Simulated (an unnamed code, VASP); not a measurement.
## CdS in VASP and in the unnamed code

```
CELL_PARAMETERS angstrom
4.07458 0.00000 0.00000
-2.03729 3.52869 0.00000
0.00000 0.00000 6.63866
ATOMIC_POSITIONS crystal
Cd 0.33333 0.66667 0.99954
Cd 0.66667 0.33333 0.49954
S 0.33333 0.66667 0.37546
S 0.66667 0.33333 0.87546
```

Alike in both runs: functional LDA; k mesh 6 × 6 × 4; occupations fermi-dirac, width 0.02 eV; no spin polarisation.

The unnamed code relaxed the structure, and its values are those at the end. VASP's run is a single point on that final structure, the one shown.

```csv
,VASP,unnamed code
version,VASP 6.6.1,unnamed code
potentials or method,"VASP PAW LDA potentials, release 64 (Cd, S), cutoff 520 eV",PAW plane waves
valence electrons in the cell,36,52
```

```csv
,VASP,unnamed code,unnamed code less VASP
gap on the k mesh at the Fermi level (eV),1.05,1.02,-0.030
pressure (GPa),0.5,0.0,-0.54
rms of the force components (eV/Å),0.003,0.003,+0.0006
```

LDA's correlation is that of Perdew and Zunger in VASP and of Perdew and Wang (1992) in the unnamed code. VASP's potentials hold 36 valence electrons a cell and the unnamed code's 52, so a difference there can come from the potentials and not from the codes.

Run times:

|  | VASP | unnamed code |
| --- | --- | --- |
| wall time | not given | 8.8 s |
| run on | 1 core | 2 threads |
| processor | Intel Xeon 6975P-C | Intel Xeon Platinum 8375C (Ice Lake) |
| launch command | `mpirun -np 1 vasp_std > vasp.out` | `dft run input.yaml --threads 2 --pin off --max-ram 5632MiB --backend cpu --events-out ev --progress --plain --runs-dir out` |

Each time is that of a single run on a host shared with other jobs, which can slow it. The unnamed code's time covers its whole relaxation, of 4 steps. The unnamed code was a development build.
